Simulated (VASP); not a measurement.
**MoS: single point with PBE**

MoS:

```
Mo S
1.0
     3.32412    0.00000    0.00000
     0.00000    3.32412    0.00000
     0.00000    0.00000    3.32412
Mo S
1 1
Direct
  0.00000 0.00000 0.00000
  0.50000 0.50000 0.50000
```

* Program: VASP 6.6.1
* Task: single point
* Functional: PBE
* Potentials or basis: VASP PAW PBE potentials, release 64 (Mo_sv, S)
* Cutoff: 500 eV
* k mesh: 6 × 6 × 6
* Occupations: gaussian, width 0.1 eV
* Spin: collinear spin
* Starting moments: [1.0, 0.0] μB

| Quantity | Value |
| --- | --- |
| Pressure | -31.2 GPa |
| Band gap on the k mesh | zero (filled and empty bands overlap) |
| Net moment | 0.00 μB per cell |
| Valence electrons inside the program's atomic spheres | Mo 11.99; S 3.54 |

Levels at points of the mesh, in eV from the Fermi level:
Spin up:
```
           k point  band 7  band 8  band 9  band 10  band 11  band 12  band 13  band 14
(0.00, 0.00, 0.00)   -2.54   -2.09   -2.09    -2.09     0.56     0.56     0.56     1.45
(0.50, 0.00, 0.00)   -3.15   -3.15   -1.87     0.81     1.32     2.50     2.50     4.66
(0.50, 0.50, 0.00)   -5.10   -2.31   -1.15    -0.57    -0.57    -0.19     1.67     4.08
(0.50, 0.50, 0.50)   -5.96   -5.96    1.75     1.75     2.96     2.96     2.96     3.08
```
Spin down:
```csv
k point,band 6,band 7,band 8,band 9,band 10,band 11,band 12,band 13,band 14,band 15
"(0.00, 0.00, 0.00)",-2.54,-2.54,-2.09,-2.09,-2.09,0.56,0.56,0.56,1.45,8.64
"(0.50, 0.00, 0.00)",-7.04,-3.15,-3.15,-1.88,0.81,1.31,2.50,2.50,4.66,5.95
"(0.50, 0.50, 0.00)",-5.10,-5.10,-2.31,-1.15,-0.57,-0.57,-0.19,1.67,4.08,9.24
"(0.50, 0.50, 0.50)",-5.96,-5.96,-5.96,1.74,1.74,2.96,2.96,2.96,3.08,3.08
```

Run time: 16 s on 1 thread of Intel Xeon 8481C (shared host), peak memory 0.16 GiB.

Caveat: the cell stands under tension.
